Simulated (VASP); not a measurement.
# SnO (P4/nmm) in VASP: single point with PBE

Aim: the single point of SnO with PBE.

Everything below comes from runs of VASP 6.6.1. Logs are shortened: lines on timing, memory, paths and dates and some standing lists are left out, and cuts for length are marked.

## 1. The cell of the first run

Symmetry: P4/nmm, No. 129, tetragonal system. The conventional cell has a = 3.799 Å, b = 3.799 Å, c = 4.841 Å, α = 90.00°, β = 90.00°, γ = 90.00°. Within 2.9 Å of Sn (site symmetry 4mm) lie 4 O at 2.22 Å. O (site symmetry -4m2) has 4 Sn at 2.22 Å and 4 O at 2.69 Å within 2.9 Å.

## 2. Single point, PBE

The input, INCAR:

```
ALGO     = Normal         # electronic algorithm
EDIFF    = 1E-6           # SCF threshold, eV
ENCUT    = 600            # plane-wave cutoff, eV
GGA      = PE             # functional
GGA_COMPAT= False        
ISIF     = 2              # what is computed and relaxed
ISMEAR   = 0              # smearing method
LASPH    = True           # aspherical terms in the spheres
LCHARG   = False          # write CHGCAR
LREAL    = False          # projectors in reciprocal space
LWAVE    = False          # write WAVECAR
NBANDS   = 28             # bands
NELM     = 120            # most SCF steps
PREC     = Accurate       # precision mode
SIGMA    = 0.01           # smearing width, eV
```

The input, KPOINTS:

```
k-points
0
Gamma
  4 4 4
```

The input, POSCAR:

```
SnO
1.0
    3.7986000000      0.0000000000      0.0000000000
    0.0000000000      3.7986000000      0.0000000000
    0.0000000000      0.0000000000      4.8408000000
Sn O
2 2
Direct
    0.5000000000      0.0000000000      0.2369000000
    0.0000000000      0.5000000000      0.7631000000
    0.0000000000      0.0000000000      0.0000000000
    0.5000000000      0.5000000000      0.0000000000
```

Potentials or basis: VASP PAW PBE potentials, release 64 (Sn_d, O).

The run is started by

```sh
cat potpaw_PBE.64/Sn_d/POTCAR potpaw_PBE.64/O/POTCAR > POTCAR
mpirun -np 1 vasp_std > vasp.out
```

OUTCAR:

```text
EDIFF = 1E-6
   ENCUT = 600
   GGA = PE
   ISIF = 2
   ISMEAR = 0
   LASPH = True
   LREAL = False
   NELM = 120
   PREC = Accurate

 ion  position               nearest neighbor table
   1  0.500  0.000  0.237-   3 2.22   4 2.22   4 2.22   3 2.22   2 3.53   2 3.53   2 3.53   2 3.53
                             2 3.70   2 3.70   2 3.70   2 3.70
   2  0.000  0.500  0.763-   3 2.22   4 2.22   3 2.22   4 2.22   1 3.53   1 3.53   1 3.53   1 3.53
                             1 3.70   1 3.70   1 3.70   1 3.70
   3  0.000  0.000  0.000-   1 2.22   2 2.22   2 2.22   1 2.22
   4  0.500  0.500  0.000-   1 2.22   2 2.22   1 2.22   2 2.22

  LATTYP: Found a simple tetragonal cell.
 ALAT       =     3.7986000000
 C/A-ratio  =     1.2743642395

  Lattice vectors:

 A1 = (   3.7986000000,   0.0000000000,   0.0000000000)
 A2 = (   0.0000000000,   3.7986000000,   0.0000000000)
 A3 = (   0.0000000000,   0.0000000000,   4.8408000000)

Analysis of symmetry for initial positions (statically):
=====================================================================
 Subroutine PRICEL returns:
 Original cell was already a primitive cell.

 Routine SETGRP: Setting up the symmetry group for a
 simple tetragonal supercell.

 Subroutine GETGRP returns: Found 16 space group operations
 (whereof  8 operations were pure point group operations)
 out of a pool of 16 trial point group operations.

The static configuration has the point symmetry D_2d.
 The point group associated with its full space group is D_4h.

Analysis of symmetry for dynamics (positions and initial velocities):
=====================================================================
 Subroutine PRICEL returns:
 Original cell was already a primitive cell.

 Routine SETGRP: Setting up the symmetry group for a
 simple tetragonal supercell.

 Subroutine GETGRP returns: Found 16 space group operations
 (whereof  8 operations were pure point group operations)
 out of a pool of 16 trial point group operations.

The dynamic configuration has the point symmetry D_2d.
 The point group associated with its full space group is D_4h.

 Subroutine INISYM returns: Found 16 space group operations
 (whereof  8 operations are pure point group operations),
 and found     1 'primitive' translations

----------------------------------------------------------------------------------------

                                     Primitive cell

  volume of cell :      69.8497

  direct lattice vectors                    reciprocal lattice vectors
     3.798600000  0.000000000  0.000000000     0.263254883  0.000000000  0.000000000
     0.000000000  3.798600000  0.000000000     0.000000000  0.263254883  0.000000000
     0.000000000  0.000000000  4.840800000     0.000000000  0.000000000  0.206577425

  length of vectors
     3.798600000  3.798600000  4.840800000     0.263254883  0.263254883  0.206577425

  position of ions in fractional coordinates (direct lattice)
     0.500000000  0.000000000  0.236900000
     0.000000000  0.500000000  0.763100000
     0.000000000  0.000000000  0.000000000
     0.500000000  0.500000000  0.000000000

  ion indices of the primitive-cell ions
   primitive index   ion index
                 1           1
                 2           2
                 3           3
                 4           4

----------------------------------------------------------------------------------------

 KPOINTS: k-points

Automatic generation of k-mesh.
 Grid dimensions read from file:
 generate k-points for:    4    4    4

 Generating k-lattice:

  Cartesian coordinates                     Fractional coordinates (reciprocal lattice)
     0.065813721  0.000000000  0.000000000     0.250000000  0.000000000  0.000000000
     0.000000000  0.065813721  0.000000000     0.000000000  0.250000000  0.000000000
     0.000000000  0.000000000  0.051644356     0.000000000  0.000000000  0.250000000

  Length of vectors
     0.065813721  0.065813721  0.051644356

  Shift w.r.t. Gamma in fractional coordinates (k-lattice)
     0.000000000  0.000000000  0.000000000

 Subroutine IBZKPT returns following result:
 ===========================================

 Found     18 irreducible k-points:

 Following reciprocal coordinates:
            Coordinates               Weight
  0.000000  0.000000  0.000000      1.000000
  0.250000  0.000000  0.000000      4.000000
  0.500000  0.000000  0.000000      2.000000
  0.250000  0.250000  0.000000      4.000000
  0.500000  0.250000  0.000000      4.000000
  0.500000  0.500000  0.000000      1.000000
[... 10 lines left out ...]
  0.500000  0.250000  0.500000      4.000000
  0.500000  0.500000  0.500000      1.000000
   k-points           NKPTS =     18   k-points in BZ     NKDIM =     18   number of bands    NBANDS=     28
   number of dos      NEDOS =    301   number of ions     NIONS =      4
   total plane-waves  NPLWV =  36000
   dimension x,y,z NGX =    30 NGY =   30 NGZ =   40
   dimension x,y,z NGXF=    60 NGYF=   60 NGZF=   80
   ions per type =               2   2
   NGX,Y,Z   is equivalent  to a cutoff of  13.13, 13.13, 13.74 a.u.
   NGXF,Y,Z  is equivalent  to a cutoff of  26.26, 26.26, 27.47 a.u.
 SYSTEM =  unknown system
   PREC   = accura    normal or accurate (medium, high low for compatibility)
   ISTART =      0    job   : 0-new  1-cont  2-samecut
   ICHARG =      2    charge: 1-file 2-atom 10-const
   ISPIN  =      1    spin polarized calculation?
   LNONCOLLINEAR =      F non collinear calculations
   LSORBIT =      F    spin-orbit coupling
   LASPH  =      T    aspherical Exc in radial PAW
   ENCUT  =  600.0 eV  44.10 Ry    6.64 a.u.   7.59  7.59  9.67*2*pi/ulx,y,z
   NELM   =    120;   NELMIN=  2; NELMDL= -5     # of ELM steps
   EDIFF  = 0.1E-05   stopping-criterion for ELM
   LREAL  =      F    real-space projection
   EDIFFG = 0.1E-04   stopping-criterion for IOM
   NSW    =      0    number of steps for IOM
   IBRION =     -1    ionic relax: 0-MD 1-quasi-New 2-CG
   NFREE  =      0    steps in history (QN), initial steepest desc. (CG)
   ISIF   =      2    stress and relaxation
   ISYM   =      2    0-nonsym 1-usesym 2-fastsym
   POTIM  = 0.5000    time-step for ionic-motion
   TEBEG  =    0.0;   TEEND  =   0.0 temperature during run
   PSTRESS=    0.0 pullay stress
   NELECT =      40.0000    total number of electrons
   NUPDOWN=      -1.0000    fix difference up-down
   EMIN   =  10.00;   EMAX   =-10.00  energy-range for DOS
   EFERMI =   0.00;   METHOD = LEGACY
   ISMEAR =     0;   SIGMA  =   0.01  broadening in eV -4-tet -1-fermi 0-gaus
   EFERMI_NEDOS =   21; number of points for ismear=-14 and -15
   IALGO  =     38    algorithm
   IMIX   =      4    mixing-type and parameters
     AMIX     =   0.40;   BMIX     =  1.00
     AMIX_MAG =   1.60;   BMIX_MAG =  1.00
  volume/ion in A,a.u.               =      17.46       117.84
  Fermi-wavevector in a.u.,A,eV,Ry     =   1.359482  2.569048 25.146163  1.848191
  Thomas-Fermi vector in A             =   2.486226
   LORBIT       =      0    0 simple, 1 ext, 2 COOP (PROOUT), +10 PAW based schemes
   GGA     = PE    functional components
   LHFCALC =     F    Hartree Fock is set to
   AEXX    =    0.0000 exact exchange contribution
   IVDW    =     0    specifies the selected vdW correction
   LEPSILON=     F    determine dielectric tensor
   LRPA    =     F    only Hartree local field effects (RPA)
 non-spin polarized calculation
 Gauss-broadening in eV      SIGMA  =   0.01
  energy-cutoff  :      600.00
  volume of cell :       69.85
 maximum number of plane-waves:      2348
   NGX = 15   NGY = 15   NGZ = 19

 number of electron      40.0000023 magnetization

 Free energy of the ion-electron system (eV)
  ---------------------------------------------------
  ext. energy  EPLUGINS =         0.00000000
  ---------------------------------------------------
  free energy    TOTEN  =       -22.65429829 eV

  energy without entropy =      -22.65429829  energy(sigma->0) =      -22.65429829

 E-fermi :   7.2891     XC(G=0): -10.2650

 val. band max:        7.2535770060   @ k =   0.0000   0.0000   0.0000
 cond. band min:       7.3255141311   @ k =   0.5000   0.5000   0.0000
 fundamental gap:      0.0719371251
 Fermi energy:         7.2890725587

 k-point     1 :       0.0000    0.0000    0.0000
  band No.  band energies     occupation
      1     -14.8248      2.00000
      2     -14.3662      2.00000
      3     -14.3662      2.00000
      4     -14.3648      2.00000
      5     -14.3200      2.00000
      6     -14.3113      2.00000
[... 20 lines left out ...]
     27      14.0057      0.00000
     28      14.4119      0.00000

 k-point     2 :       0.2500    0.0000    0.0000
  band No.  band energies     occupation
      1     -14.7921      2.00000
      2     -14.4719      2.00000
      3     -14.3535      2.00000
      4     -14.3524      2.00000
      5     -14.3308      2.00000
      6     -14.3250      2.00000
[... 20 lines left out ...]
     27      14.5042      0.00000
     28      17.6411      0.00000

 k-point     3 :       0.5000    0.0000    0.0000
  band No.  band energies     occupation
      1     -14.6902      2.00000
      2     -14.6902      2.00000
      3     -14.3327      2.00000
      4     -14.3327      2.00000
      5     -14.3274      2.00000
      6     -14.3274      2.00000
[... 20 lines left out ...]
     27      15.7482      0.00000
     28      15.7482      0.00000

 k-point     4 :       0.2500    0.2500    0.0000
  band No.  band energies     occupation
      1     -14.7794      2.00000
      2     -14.5814      2.00000
      3     -14.3601      2.00000
      4     -14.3328      2.00000
      5     -14.3259      2.00000
      6     -14.3248      2.00000
[... 392 lines left out ...]
     27      17.1487      0.00000
     28      17.6456      0.00000

 k-point    17 :       0.5000    0.2500    0.5000
  band No.  band energies     occupation
      1     -14.7191      2.00000
      2     -14.7191      2.00000
      3     -14.3453      2.00000
      4     -14.3453      2.00000
      5     -14.3123      2.00000
      6     -14.3123      2.00000
[... 20 lines left out ...]
     27      17.3449      0.00000
     28      17.3449      0.00000

 k-point    18 :       0.5000    0.5000    0.5000
  band No.  band energies     occupation
      1     -14.7399      2.00000
      2     -14.7399      2.00000
      3     -14.3302      2.00000
      4     -14.3302      2.00000
      5     -14.2994      2.00000
      6     -14.2994      2.00000
[... 20 lines left out ...]
     27      17.3713      0.00000
     28      17.3713      0.00000

------------------------ aborting loop because EDIFF is reached ----------------------------------------

  FORCE on cell =-STRESS in cart. coord.  units (eV):
  Direction    XX          YY          ZZ          XY          YZ          ZX
  --------------------------------------------------------------------------------------
  -------------------------------------------------------------------------------------
  Total        2.3859531      2.3859531      1.8650533      0.0000000      0.0000000      0.0000000
  in kB       54.7278287     54.7278287     42.7796828      0.0000000      0.0000000      0.0000000
  external PRESSURE =      50.7451134 kB  Pullay stress =       0.0000000 kB

 VOLUME and BASIS-vectors are now :
 -----------------------------------------------------------------------------
  energy-cutoff  :      600.00
  volume of cell :       69.85
      direct lattice vectors                 reciprocal lattice vectors
     3.798600000  0.000000000  0.000000000     0.263254883  0.000000000  0.000000000
     0.000000000  3.798600000  0.000000000     0.000000000  0.263254883  0.000000000
     0.000000000  0.000000000  4.840800000     0.000000000  0.000000000  0.206577425

 POSITION                                       TOTAL-FORCE (eV/Angst)
 -----------------------------------------------------------------------------------
      1.89930      0.00000      1.14679         0.000000      0.000000      0.585909
      0.00000      1.89930      3.69401         0.000000      0.000000     -0.585909
      0.00000      0.00000      0.00000         0.000000     -0.000000      0.000000
      1.89930      1.89930      0.00000         0.000000      0.000000      0.000000
 -----------------------------------------------------------------------------------
    total drift:                                0.000000      0.000000      0.000000

  FREE ENERGIE OF THE ION-ELECTRON SYSTEM (eV)
  ---------------------------------------------------
  free  energy   TOTEN  =       -22.6542982880 eV

  energy  without entropy=      -22.6542982874  energy(sigma->0) =      -22.65429829
```

It took 35 s on 1 thread of Intel Xeon 8481C, shared host; peak memory 0.2 GiB.

Results:

* Free energy: -22.6543 eV
* Pressure: 5.1 GPa
* Largest force: 0.586 eV/Å
* Band gap on the k mesh: 0.07 eV (least direct gap 1.98 eV)

Forces in eV/Å, atoms in the order of the input:
```
Sn   0.000  0.000  0.586
Sn   0.000  0.000 -0.586
O    0.000  0.000  0.000
O    0.000  0.000  0.000
```

Levels at points of the mesh, in eV from the valence-band top:
| k point | band 16 | band 17 | band 18 | band 19 | band 20 | band 21 | band 22 | band 23 | band 24 | band 25 |
| --- | --- | --- | --- | --- | --- | --- | --- | --- | --- | --- |
| (0.00, 0.00, 0.00) | -6.38 | -3.56 | -3.26 | -3.26 | 0.00 | 2.09 | 4.32 | 4.70 | 4.70 | 5.72 |
| (0.50, 0.00, 0.00) | -5.10 | -4.95 | -4.95 | -2.75 | -2.75 | 3.18 | 3.18 | 5.93 | 5.93 | 5.98 |
| (0.50, 0.50, 0.00) | -5.24 | -2.60 | -2.60 | -1.91 | -1.91 | 0.07 | 0.07 | 4.45 | 4.45 | 7.24 |
| (0.00, 0.00, 0.50) | -3.63 | -3.28 | -3.28 | -3.13 | -2.28 | 1.67 | 2.96 | 2.96 | 3.68 | 7.89 |
| (0.50, 0.00, 0.50) | -5.56 | -4.91 | -4.91 | -1.78 | -1.78 | 2.56 | 2.56 | 5.44 | 5.44 | 6.68 |
| (0.50, 0.50, 0.50) | -5.68 | -2.69 | -2.69 | -2.60 | -2.60 | 2.33 | 2.33 | 4.03 | 4.03 | 5.60 |

Caveat: the cell stands under pressure; semilocal functionals underestimate gaps, and a narrow one can read as zero; spin-orbit coupling is left out, which moves the levels of the heavy elements.
